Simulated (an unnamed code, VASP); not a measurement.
N in VASP and in the unnamed code

```
CELL_PARAMETERS angstrom
5.47242 0.00000 0.00000
0.00000 5.47242 0.00000
0.00000 0.00000 5.47242
ATOMIC_POSITIONS crystal
N 0.05777 0.05777 0.05777
N 0.44223 0.94223 0.55777
N 0.55777 0.44223 0.94223
N 0.94223 0.55777 0.44223
N 0.94244 0.94244 0.94244
N 0.55756 0.05756 0.44244
N 0.44244 0.55756 0.05756
N 0.05756 0.44244 0.55756
```

Alike in both runs: task single point; functional PBE; k mesh 6 × 6 × 6; occupations fermi-dirac, width 0.02 eV; no spin polarisation.

|  | VASP | unnamed code |
| --- | --- | --- |
| version | VASP 6.6.1 | unnamed code |
| potentials or method | VASP PAW PBE potentials, release 64 (N) | plane waves, PAW |
| plane-wave cutoff (eV) | 520 | 420 |
| valence electrons in the cell | 40 | 40 |

|  | VASP | unnamed code | unnamed code less VASP |
| --- | --- | --- | --- |
| gap on the k mesh at the Fermi level (eV) | 7.30 | 7.34 | +0.047 |
| pressure (GPa) | 5.2 | 2.7 | -2.51 |
| rms of the force components (eV/Å) | 1.796 | 0.666 | -1.1304 |

Atom by atom the forces differ by 1.130 eV/Å (rms over components).

Noted on VASP's run: the standard files for N, O and F lose accuracy on very short bonds.

Run times:

- unnamed code: 6.9 s of wall time on 4 threads of an Arm Neoverse V1, started by `dft run input.yaml --threads 4 --pin off --max-ram 5529MiB --backend cpu --events-out ev --progress --plain --runs-dir out`.

Each run was timed once on a shared host, so it is rough. A time includes anything else that the run computed. The unnamed code was a development build. These times show the scale of the cost.
